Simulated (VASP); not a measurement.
# MgO in VASP: a series of runs, part 2 of 2

VASP 6.6.1. Earlier steps stand in the parts before.

### 3 Single point, PBEsol

INCAR

```
SYSTEM = MgO
PREC = Accurate
ENCUT = 520
EDIFF = 1E-6
ISMEAR = 0
SIGMA = 0.01
LREAL = .FALSE.
LASPH = .TRUE.
NELM = 120
ALGO = Normal
ISIF = 2
LWAVE = .FALSE.
LCHARG = .FALSE.
GGA = PS
NBANDS = 26
GGA_COMPAT = .FALSE.
```

KPOINTS

```
Automatic mesh
0
G
  3 3 2
  0 0 0
```

POSCAR

```
MgO
1.0
    6.9727557200      0.0000000000      0.0000000000
   -1.7431889300      3.0192918000      0.0000000000
    0.0000000000      0.0000000000      4.1780412200
Mg O
4 4
Direct
    0.3336302236      0.3407554050      0.7544305654
    0.1657711374      0.6528010973      0.2457914956
    0.8365068955      0.3449289002      0.7562843049
    0.6683340320      0.6590260670      0.2547198421
    0.3352822179      0.3336815607      0.2628336922
    0.1690166389      0.6549873715      0.7523264694
    0.8315900675      0.3444264645      0.2466835404
    0.6576664364      0.6706854236      0.7211017894
```

Potentials or basis: VASP PAW PBE potentials, release 64 (Mg, O).

Started as:

```
> cat potpaw_PBE.64/Mg/POTCAR potpaw_PBE.64/O/POTCAR > POTCAR
> mpirun -np 1 vasp_std > vasp.out
```

OUTCAR:

```text
SYSTEM = MgO
   PREC = Accurate
   ENCUT = 520
   EDIFF = 1E-6
   ISMEAR = 0
   LREAL = .FALSE.
   LASPH = .TRUE.
   NELM = 120
   ISIF = 2
   GGA = PS

 ion  position               nearest neighbor table
   1  0.334  0.341  0.754-   6 1.94   8 1.96   5 2.05   6 2.07   5 2.12   2 2.84   2 2.89   4 2.91
                             4 2.91   2 2.92   2 2.97   3 3.47   3 3.47   3 3.50   3 3.50
   2  0.166  0.653  0.246-   5 1.99   7 2.02   5 2.06   6 2.06   6 2.12   1 2.84   3 2.85   1 2.89
                             3 2.92   1 2.92   1 2.97   4 3.47   4 3.48   4 3.49   4 3.51
   3  0.837  0.345  0.756-   6 2.01   8 2.04   7 2.05   8 2.07   7 2.13   2 2.85   4 2.86   4 2.87
                             2 2.92   4 2.94   4 2.95   1 3.47   1 3.47   1 3.50   1 3.50
   4  0.668  0.659  0.255-   7 1.94   8 1.95   5 2.01   7 2.07   8 2.23   3 2.86   3 2.87   1 2.91
                             1 2.91   3 2.94   3 2.95   2 3.47   2 3.48   2 3.49   2 3.51
   5  0.335  0.334  0.263-   2 1.99   4 2.01   1 2.05   2 2.06   1 2.12
   6  0.169  0.655  0.752-   1 1.94   3 2.01   2 2.06   1 2.07   2 2.12
   7  0.832  0.344  0.247-   4 1.94   2 2.02   3 2.05   4 2.07   3 2.13
   8  0.658  0.671  0.721-   4 1.95   1 1.96   3 2.04   3 2.07   4 2.23

  Warning from LATTYP: Monoclinic adjustment (A1->A3, A2->A1, A3->A2)!
  LATTYP: Found a simple orthorhombic cell.
 ALAT       =     3.4863778652
 B/A-ratio  =     1.1983902438
 C/A-ratio  =     1.7320508058

  Lattice vectors:

 A1 = (  -1.7431889300,   3.0192918000,   0.0000000000)
 A2 = (   0.0000000000,   0.0000000000,   4.1780412200)
 A3 = (   5.2295667900,   3.0192918000,   0.0000000000)

Analysis of symmetry for initial positions (statically):
=====================================================================
 Subroutine PRICEL returns:
 Original cell was already a primitive cell.

 Routine SETGRP: Setting up the symmetry group for a
 simple orthorhombic supercell.

 Subroutine GETGRP returns: Found  1 space group operations
 (whereof  1 operations were pure point group operations)
 out of a pool of  8 trial point group operations.

The static configuration has the point symmetry C_1 .

Analysis of symmetry for dynamics (positions and initial velocities):
[... 136 lines left out ...]
   IVDW    =     0    specifies the selected vdW correction
   LEPSILON=     F    determine dielectric tensor
   LRPA    =     F    only Hartree local field effects (RPA)
 non-spin polarized calculation
 Gauss-broadening in eV      SIGMA  =   0.01
  energy-cutoff  :      520.00
  volume of cell :       87.96
 maximum number of plane-waves:      2384
 NGX is ok and might be reduce to    54

 number of electron      31.9999993 magnetization

 Free energy of the ion-electron system (eV)
  ---------------------------------------------------
  ext. energy  EPLUGINS =         0.00000000
  ---------------------------------------------------
  free energy    TOTEN  =       -49.27060360 eV

  energy without entropy =      -49.27060360  energy(sigma->0) =      -49.27060360

 E-fermi :   2.0055     XC(G=0): -10.3103

 val. band max:        1.8863090600   @ k =   0.0000   0.0000   0.0000
 cond. band min:       5.1662996751   @ k =   0.0000   0.0000   0.0000
 fundamental gap:      3.2799906150
 Fermi energy:         2.0055037627

 k-point     1 :       0.0000    0.0000    0.0000
  band No.  band energies     occupation
      1     -14.9953      2.00000
      2     -14.2690      2.00000
      3     -13.8325      2.00000
      4     -13.5240      2.00000
      5      -1.7975      2.00000
      6      -1.7161      2.00000
[... 279 lines left out ...]
     25      14.6414      0.00000
     26      14.9324      0.00000

------------------------ aborting loop because EDIFF is reached ----------------------------------------

  FORCE on cell =-STRESS in cart. coord.  units (eV):
  Direction    XX          YY          ZZ          XY          YZ          ZX
  --------------------------------------------------------------------------------------
  -------------------------------------------------------------------------------------
  Total        2.1710906     -0.7900333      1.4494795     -0.4428391      0.0815235     -0.1349932
  in kB       39.5463378    -14.3904285     26.4022180     -8.0662985      1.4849476     -2.4588966
  external PRESSURE =      17.1860424 kB  Pullay stress =       0.0000000 kB

 VOLUME and BASIS-vectors are now :
 -----------------------------------------------------------------------------
  energy-cutoff  :      520.00
  volume of cell :       87.96
      direct lattice vectors                 reciprocal lattice vectors
     6.972755720  0.000000000  0.000000000     0.143415321  0.082800874  0.000000000
    -1.743188930  3.019291800  0.000000000     0.000000000  0.331203496  0.000000000
     0.000000000  0.000000000  4.178041220     0.000000000  0.000000000  0.239346609

 POSITION                                       TOTAL-FORCE (eV/Angst)
 -----------------------------------------------------------------------------------
      1.73232      1.02884      3.15204         0.322268     -0.571537     -0.101691
      0.01793      1.97100      1.02693        -0.005324      0.457285      0.382182
      5.23148      1.04144      3.15979        -0.343503     -0.249632     -0.465155
      3.51132      1.98979      1.06423        -0.734839      0.463509     -0.535330
      1.75617      1.00748      1.09813        -0.102872     -0.450608     -0.803618
      0.03675      1.97760      3.14325        -0.646982      0.372421      0.045475
      5.19807      1.03992      1.03065         0.612468     -0.336381     -0.178249
      3.41662      2.02499      3.01279         0.898782      0.314943      1.656386
 -----------------------------------------------------------------------------------
    total drift:                                0.000413      0.000437      0.000054

  FREE ENERGIE OF THE ION-ELECTRON SYSTEM (eV)
  ---------------------------------------------------
  free  energy   TOTEN  =       -49.2706036035 eV

  energy  without entropy=      -49.2706036035  energy(sigma->0) =      -49.27060360
```

OSZICAR:

```text
N       E                     dE             d eps       ncg     rms          rms(c)
DAV:   1     0.153575276148E+03    0.15358E+03   -0.15387E+04   520   0.111E+03
DAV:   2    -0.449588281400E+02   -0.19853E+03   -0.18630E+03   666   0.246E+02
DAV:   3    -0.565740986973E+02   -0.11615E+02   -0.11563E+02   694   0.604E+01
DAV:   4    -0.566489388351E+02   -0.74840E-01   -0.74818E-01   584   0.559E+00
DAV:   5    -0.566494074085E+02   -0.46857E-03   -0.46847E-03   688   0.438E-01    0.149E+01
DAV:   6    -0.494939255077E+02    0.71555E+01   -0.24672E+01   576   0.288E+01    0.502E+00
DAV:   7    -0.493514112892E+02    0.14251E+00   -0.40233E-01   592   0.406E+00    0.297E+00
DAV:   8    -0.492734663713E+02    0.77945E-01   -0.18203E-01   682   0.378E+00    0.590E-01
DAV:   9    -0.492696603543E+02    0.38060E-02   -0.17406E-02   640   0.858E-01    0.152E-01
DAV:  10    -0.492706450006E+02   -0.98465E-03   -0.12294E-03   588   0.232E-01    0.915E-02
DAV:  11    -0.492706028032E+02    0.42197E-04   -0.25399E-04   648   0.115E-01    0.255E-02
DAV:  12    -0.492706033072E+02   -0.50391E-06   -0.32852E-05   614   0.427E-02    0.989E-03
DAV:  13    -0.492706036035E+02   -0.29636E-06   -0.24500E-06   552   0.151E-02
   1 F= -.49270604E+02 E0= -.49270604E+02  d E =-.622727E-65
```

Wall time 33 s (1 thread of Intel Xeon 8259CL, shared host); peak memory 0.17 GiB.

What came out:

| Quantity | Value |
| --- | --- |
| Free energy | -49.2706 eV |
| Pressure | 1.7 GPa |
| Largest force | 1.911 eV/Å |
| Band gap on the k mesh | 3.28 eV |

Forces on the atoms (eV/Å):
```
Mg   0.322 -0.572 -0.102
Mg  -0.005  0.457  0.382
Mg  -0.344 -0.250 -0.465
Mg  -0.735  0.464 -0.535
O   -0.103 -0.451 -0.804
O   -0.647  0.372  0.045
O    0.612 -0.336 -0.178
O    0.899  0.315  1.656
```

Levels at points of the mesh, in eV from the valence-band top:
```csv
k point,band 12,band 13,band 14,band 15,band 16,band 17,band 18,band 19,band 20,band 21
"(0.00, 0.00, 0.00)",-1.34,-0.82,-0.77,-0.49,0.00,3.28,6.79,8.92,9.37,9.71
"(0.00, 0.00, 0.50)",-1.31,-1.23,-1.20,-0.83,-0.72,6.19,6.36,6.99,7.37,11.34
```

Caveat: the k points lie up to 0.75 Å⁻¹ apart; the PAW data sets were made with another functional, which shifts forces and pressure a little.

### 4 Single point, PBEsol

INCAR

```
PREC = Accurate
ENCUT = 520
EDIFF = 1E-6
ISMEAR = 0
SIGMA = 0.01
LREAL = F
LASPH = T
NELM = 120
ALGO = Normal
ISIF = 2
LWAVE = F
LCHARG = F
GGA = PS
NBANDS = 26
GGA_COMPAT = F
```

KPOINTS

```
Automatic mesh
0
Gamma
  3 3 2
```

POSCAR

```
MgO
1.0
    6.9727557200      0.0000000000      0.0000000000
   -1.7431889300      3.0192918000      0.0000000000
    0.0000000000      0.0000000000      4.1780412200
Mg O
4 4
Direct
    0.3337182278      0.3402314410      0.7558719107
    0.1661541917      0.6498656407      0.2457644494
    0.8364690993      0.3482942589      0.7568393497
    0.6677309949      0.6587399072      0.2542978741
    0.3345308375      0.3292682741      0.2625622731
    0.1681766125      0.6536522902      0.7537125256
    0.8326205540      0.3458751486      0.2438681062
    0.6584852637      0.6755623951      0.7204522027
```

Potentials or basis: VASP PAW PBE potentials, release 64 (Mg, O).

Started as:

```
> cat potpaw_PBE.64/Mg/POTCAR potpaw_PBE.64/O/POTCAR > POTCAR
> mpirun -np 1 vasp_std > vasp.out
```

OUTCAR:

```text
PREC = Accurate
   ENCUT = 520
   EDIFF = 1E-6
   ISMEAR = 0
   LREAL = F
   LASPH = T
   NELM = 120
   ISIF = 2
   GGA = PS

 ion  position               nearest neighbor table
   1  0.334  0.340  0.756-   6 1.95   8 1.97   5 2.06   6 2.07   5 2.12   2 2.83   2 2.89   4 2.90
                             4 2.91   2 2.92   2 2.98   3 3.46   3 3.48   3 3.49   3 3.51
   2  0.166  0.650  0.246-   5 1.99   7 2.02   5 2.05   6 2.06   6 2.12   1 2.83   3 2.85   1 2.89
                             3 2.92   1 2.92   1 2.98   4 3.47   4 3.48   4 3.49   4 3.51
   3  0.836  0.348  0.757-   6 2.01   7 2.03   8 2.04   8 2.07   7 2.14   2 2.85   4 2.85   4 2.87
                             2 2.92   4 2.94   4 2.96   1 3.46   1 3.48   1 3.49   1 3.51
   4  0.668  0.659  0.254-   7 1.94   8 1.95   5 2.01   7 2.08   8 2.23   3 2.85   3 2.87   1 2.90
                             1 2.91   3 2.94   3 2.96   2 3.47   2 3.48   2 3.49   2 3.51
   5  0.335  0.329  0.263-   2 1.99   4 2.01   2 2.05   1 2.06   1 2.12
   6  0.168  0.654  0.754-   1 1.95   3 2.01   2 2.06   1 2.07   2 2.12
   7  0.833  0.346  0.244-   4 1.94   2 2.02   3 2.03   4 2.08   3 2.14
   8  0.658  0.676  0.720-   4 1.95   1 1.97   3 2.04   3 2.07   4 2.23

  Warning from LATTYP: Monoclinic adjustment (A1->A3, A2->A1, A3->A2)!
  LATTYP: Found a simple orthorhombic cell.
 ALAT       =     3.4863778652
 B/A-ratio  =     1.1983902438
 C/A-ratio  =     1.7320508058

  Lattice vectors:

 A1 = (  -1.7431889300,   3.0192918000,   0.0000000000)
 A2 = (   0.0000000000,   0.0000000000,   4.1780412200)
 A3 = (   5.2295667900,   3.0192918000,   0.0000000000)

Analysis of symmetry for initial positions (statically):
=====================================================================
 Subroutine PRICEL returns:
 Original cell was already a primitive cell.

 Routine SETGRP: Setting up the symmetry group for a
 simple orthorhombic supercell.

 Subroutine GETGRP returns: Found  1 space group operations
 (whereof  1 operations were pure point group operations)
 out of a pool of  8 trial point group operations.

The static configuration has the point symmetry C_1 .

Analysis of symmetry for dynamics (positions and initial velocities):
=====================================================================
[... 137 lines left out ...]
   LRPA    =     F    only Hartree local field effects (RPA)
 non-spin polarized calculation
 Gauss-broadening in eV      SIGMA  =   0.01
  energy-cutoff  :      520.00
  volume of cell :       87.96
 maximum number of plane-waves:      2384
 NGX is ok and might be reduce to    54

 number of electron      31.9999994 magnetization

 Free energy of the ion-electron system (eV)
  ---------------------------------------------------
  ext. energy  EPLUGINS =         0.00000000
  ---------------------------------------------------
  free energy    TOTEN  =       -49.27426350 eV

  energy without entropy =      -49.27426350  energy(sigma->0) =      -49.27426350

 E-fermi :   1.9478     XC(G=0): -10.3103

 val. band max:        1.8819239168   @ k =   0.0000   0.0000   0.0000
 cond. band min:       5.1693496521   @ k =   0.0000   0.0000   0.0000
 fundamental gap:      3.2874257353
 Fermi energy:         1.9478169154

 k-point     1 :       0.0000    0.0000    0.0000
  band No.  band energies     occupation
      1     -14.9926      2.00000
      2     -14.2626      2.00000
      3     -13.8342      2.00000
      4     -13.5325      2.00000
      5      -1.7955      2.00000
      6      -1.7133      2.00000
[... 279 lines left out ...]
     25      14.6453      0.00000
     26      14.9231      0.00000

------------------------ aborting loop because EDIFF is reached ----------------------------------------

  FORCE on cell =-STRESS in cart. coord.  units (eV):
  Direction    XX          YY          ZZ          XY          YZ          ZX
  --------------------------------------------------------------------------------------
  -------------------------------------------------------------------------------------
  Total        2.0912004     -0.7912277      1.5087404     -0.3641707      0.1113866     -0.1498674
  in kB       38.0911402    -14.4121844     27.4816523     -6.6333557      2.0289024     -2.7298293
  external PRESSURE =      17.0535360 kB  Pullay stress =       0.0000000 kB

 VOLUME and BASIS-vectors are now :
 -----------------------------------------------------------------------------
  energy-cutoff  :      520.00
  volume of cell :       87.96
      direct lattice vectors                 reciprocal lattice vectors
     6.972755720  0.000000000  0.000000000     0.143415321  0.082800874  0.000000000
    -1.743188930  3.019291800  0.000000000     0.000000000  0.331203496  0.000000000
     0.000000000  0.000000000  4.178041220     0.000000000  0.000000000  0.239346609

 POSITION                                       TOTAL-FORCE (eV/Angst)
 -----------------------------------------------------------------------------------
      1.73385      1.02726      3.15806         0.307732     -0.589610     -0.168330
      0.02571      1.96213      1.02681        -0.077002      0.455904      0.415121
      5.22535      1.05160      3.16211        -0.300268     -0.254803     -0.535117
      3.50762      1.98893      1.06247        -0.666349      0.509239     -0.525364
      1.75863      0.99416      1.09700        -0.054868     -0.377742     -0.750958
      0.03322      1.97357      3.14904        -0.529452      0.383872     -0.040226
      5.20273      1.04430      1.01889         0.486412     -0.340635     -0.034588
      3.41382      2.03972      3.01008         0.833794      0.213775      1.639463
 -----------------------------------------------------------------------------------
    total drift:                                0.000348      0.000402     -0.000114

  FREE ENERGIE OF THE ION-ELECTRON SYSTEM (eV)
  ---------------------------------------------------
  free  energy   TOTEN  =       -49.2742634987 eV

  energy  without entropy=      -49.2742634987  energy(sigma->0) =      -49.27426350
```

It took 28 s on 1 thread of Intel Xeon 8259CL, shared host; peak memory 0.17 GiB.

Results:

| Property | Result |
| --- | --- |
| Free energy | -49.2743 eV |
| Pressure | 1.7 GPa |
| Largest force | 1.852 eV/Å |
| Band gap on the k mesh | 3.29 eV |

Forces on the atoms (eV/Å):
```
Mg   0.308 -0.590 -0.168
Mg  -0.077  0.456  0.415
Mg  -0.300 -0.255 -0.535
Mg  -0.666  0.509 -0.525
O   -0.055 -0.378 -0.751
O   -0.529  0.384 -0.040
O    0.486 -0.341 -0.035
O    0.834  0.214  1.639
```

Stress tensor (GPa, compression positive):
```
 3.81 -0.66 -0.27
-0.66 -1.44  0.20
-0.27  0.20  2.75
```

Caveat: the k points lie up to 0.75 Å⁻¹ apart; the PAW data sets were made with another functional, which shifts forces and pressure a little.

### 5 Molecular dynamics, PBEsol

INCAR

```
PREC = Normal ; ENCUT = 440
EDIFF = 1E-5 ; ISMEAR = 0
SIGMA = 0.01 ; LREAL = False
LASPH = True ; NELM = 120
ALGO = Normal ; ISIF = 2
LWAVE = False ; LCHARG = True
GGA = PS ; NBANDS = 26
IBRION = 0 ; NSW = 20
POTIM = 1.0 ; TEBEG = 300.0
TEEND = 300.0 ; ISYM = 0
NELMIN = 4 ; RANDOM_SEED = 981 0 0
MDALGO = 2 ; SMASS = 0
GGA_COMPAT = False ; MAXMIX = 40
```

KPOINTS

```
regular mesh
0
Gamma
  3 3 2
```

POSCAR

```
MgO
1.0
    6.9727557200      0.0000000000      0.0000000000
   -1.7431889300      3.0192918000      0.0000000000
    0.0000000000      0.0000000000      4.1780412200
Mg O
4 4
Direct
    0.3333333354      0.3333333300      0.7499999988
    0.1666666646      0.6666666700      0.2499999988
    0.8333333354      0.3333333300      0.7499999988
    0.6666666646      0.6666666700      0.2499999988
    0.3333333354      0.3333333300      0.2499999988
    0.1666666646      0.6666666700      0.7499999988
    0.8333333354      0.3333333300      0.2499999988
    0.6666666646      0.6666666700      0.7499999988
```

Started as:

```
> cat potpaw_PBE.64/Mg/POTCAR potpaw_PBE.64/O/POTCAR > POTCAR
> mpirun -np 1 vasp_std > vasp.out
```

It took 2.4 min on 1 thread of Intel Xeon 8259CL, shared host; peak memory 0.14 GiB.

Step by step:
```csv
step,potential energy change (eV),largest force (eV/Å),pressure (GPa),volume (Å³),temperature (K)
1,0.0000,0.0047,-0.70,87.96,300
2,0.0021,0.1545,-0.66,87.96,298
3,0.0084,0.3030,-0.61,87.96,291
4,0.0186,0.4500,-0.60,87.96,280
5,0.0325,0.5897,-0.54,87.96,265
6,0.0495,0.7222,-0.50,87.96,248
7,0.0692,0.8467,-0.43,87.96,228
8,0.0910,0.9638,-0.38,87.96,208
9,0.1142,1.0719,-0.31,87.96,187
10,0.1380,1.1710,-0.24,87.96,166
11,0.1620,1.2608,-0.18,87.96,146
12,0.1854,1.3408,-0.11,87.96,128
13,0.2076,1.4115,-0.05,87.96,112
14,0.2281,1.4724,0.00,87.96,98
15,0.2463,1.5233,0.05,87.96,88
16,0.2618,1.5641,0.08,87.96,81
17,0.2743,1.5947,0.11,87.96,78
18,0.2834,1.6148,0.12,87.96,80
19,0.2891,1.6241,0.13,87.96,88
20,0.2913,1.6221,0.12,87.96,104
```

Caveat: the k points lie up to 0.75 Å⁻¹ apart; the cutoff is under 1.25 times the usual one of these potentials, so pressure, stress and relaxed cells hold a basis-set (Pulay) error; the PAW data sets were made with another functional, which shifts forces and pressure a little.

### 6 The runs side by side

```csv
task,cell,cutoff (eV),gap on the mesh (eV),pressure (GPa),largest force (eV/Å)
single point,"as given, atomic positions A",520,3.30,1.1,1.18
single point,"as given, atomic positions B",520,3.28,1.7,1.91
single point,"as given, atomic positions C",520,3.29,1.7,1.85
molecular dynamics,"as given, atomic positions D",440,-,-,-
```

Alike in all rows: level PBEsol; potentials or basis VASP PAW PBE potentials, release 64 (Mg, O); no spin polarisation; k mesh 3 × 3 × 2; smearing gaussian 0.01 eV.

Caveats: all runs use coarse meshes; the PAW data sets were made with another functional, which shifts forces and pressure a little; the cutoff is under 1.25 times the usual one of these potentials, so pressure, stress and relaxed cells hold a basis-set (Pulay) error (at least some runs).

Absolute energies hang on the potentials; compare differences alone.
